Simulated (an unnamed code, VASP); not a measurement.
# ZnSe: VASP beside the unnamed code

INCAR

```
SYSTEM = ZnSe
PREC     = Accurate       ! precision mode
ENCUT    = 520            ! plane-wave cutoff, eV
EDIFF    = 1E-6           ! SCF threshold, eV
ISMEAR   = 0              ! smearing method
SIGMA    = 0.05           ! smearing width, eV
LREAL    = .FALSE.        ! projectors in reciprocal space
LASPH    = .TRUE.         ! aspherical terms in the spheres
NELM     = 100            ! most SCF steps
ALGO     = Normal         ! electronic algorithm
ISIF     = 2              ! what is computed and relaxed
LWAVE    = .FALSE.        ! write WAVECAR
LCHARG   = .FALSE.        ! write CHGCAR
GGA      = CA             ! functional
NBANDS   = 16             ! bands
```

Contents of KPOINTS:

```
regular mesh
0
G
  10 10 10
  0 0 0
```

Contents of POSCAR:

```
ZnSe
1.0
    0.0000000000      3.2243263697      2.6878345863
    2.6878345863      0.0000000000      2.6878345863
    2.6878345863      3.2243263697      0.0000000000
Zn Se
1 1
Direct
    0.0000000000      0.0000000000      0.0000000000
    0.7500000000      0.7500000000      0.7500000000
```

Input for the unnamed code:

```yaml
crystal:
  lattice:
    - [0.0, 3.2243263697, 2.6878345863]
    - [2.6878345863, 0.0, 2.6878345863]
    - [2.6878345863, 3.2243263697, 0.0]
  atoms:
    - { symbol: Zn, position: [0.0, 0.0, 0.0] }
    - { symbol: Se, position: [0.75, 0.75, 0.75] }
basis:
  ecutwfc: 520.0
kpoints:
  mp_grid: { grid: [10, 10, 10] }
hamiltonian:
  xc: lda
  pseudopotentials: { kind: paw, paw: { folder: soft_1 } }
scf:
  occupations: { method: gaussian, width: 0.05 }
output:
  forces: true
  stress: true
  eigenvalues: true
```

Alike in both runs: task single point; functional LDA; k mesh 10 × 10 × 10; occupations gaussian, width 0.05 eV; no spin polarisation.

|  | VASP | unnamed code |
| --- | --- | --- |
| version | VASP 6.6.1 | unnamed code |
| potentials or method | VASP PAW LDA potentials, release 64 (Zn, Se), cutoff 520 eV | scalar-relativistic, plane waves, PAW |
| valence electrons in the cell | 18 | 28 |

|  | VASP | unnamed code | unnamed code less VASP |
| --- | --- | --- | --- |
| gap on the k mesh at the Fermi level (eV) | 0.50 | 0.46 | -0.036 |
| least direct gap on the mesh (eV) | 0.50 | 0.46 | -0.036 |
| pressure (GPa) | -4.8 | -5.1 | -0.26 |
| traceless stress, the component that is largest in VASP (GPa) | -6.30 | -6.33 | -0.030 |

LDA's correlation is that of Perdew and Zunger in VASP and of Perdew and Wang (1992) in the unnamed code. VASP's potentials hold 18 valence electrons a cell and the unnamed code's 28, so a difference there can come from the potentials and not from the codes.

How long it took:

|  | VASP | unnamed code |
| --- | --- | --- |
| wall time | not given | 6.2 s |
| run on | 1 core | 1 thread |
| processor | Intel Xeon 6975P-C (Granite Rapids) | Intel Xeon 6975P-C (Granite Rapids) |
| launch command | `mpirun -np 1 vasp_std > vasp.out` | `dft run input.yaml --threads 1 --pin off --max-ram 2048MiB --backend cpu --events-out ev --progress --plain --runs-dir out` |

Each run was timed once on a host shared with other jobs, which can slow it. A run may also have computed things that aren't shown. The unnamed code was a development build.
